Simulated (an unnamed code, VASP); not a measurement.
# One calculation of Ru, two programs

```
Ru
1.0
     2.71981    0.00000    0.00000
    -1.35991    2.35543    0.00000
     0.00000    0.00000    4.29655
Ru
2
Direct
  0.33333 0.66667 0.25000
  0.66667 0.33333 0.75000
```

Alike in both runs: functional PBE; k mesh 18 × 18 × 10; occupations gaussian, width 0.1 eV; no spin polarisation.

The unnamed code relaxed the structure, and its values are those at the end. VASP's run is a single point on that final structure, the one shown.

|  | VASP | unnamed code |
| --- | --- | --- |
| version | VASP 6.6.1 | unnamed code |
| potentials or method | VASP PAW PBE potentials, release 64 (Ru_pv) | scalar-relativistic, plane waves |
| plane-wave cutoff (eV) | 520 | 1143 |
| valence electrons in the cell | 28 | 32 |

```csv
,VASP,unnamed code,unnamed code less VASP
gap on the k mesh at the Fermi level (eV),none,none,-
pressure (GPa),0.0,0.0,+0.04
```

A gap of «none» marks a metal or a gap that the smearing closes. VASP's potentials hold 28 valence electrons a cell and the unnamed code's 32, so a difference there can come from the potentials and not from the codes.

Run times:

|  | unnamed code | VASP |
| --- | --- | --- |
| wall time | 132 s | not given |
| run on | 1 thread | 1 core |
| processor | Intel Xeon at 2.7 GHz | Intel Xeon Platinum 8488C (Sapphire Rapids) |
| launch command | `dft run input.yaml --threads 1 --pin off --max-ram 3072MiB --backend cpu --events-out ev --progress --plain --runs-dir out` | `mpirun -np 1 vasp_std > vasp.out` |

Each run was timed once on a shared host, so it is rough. The unnamed code's time covers its whole relaxation, of 7 steps. The unnamed code was a development build. These times show the scale of the cost.
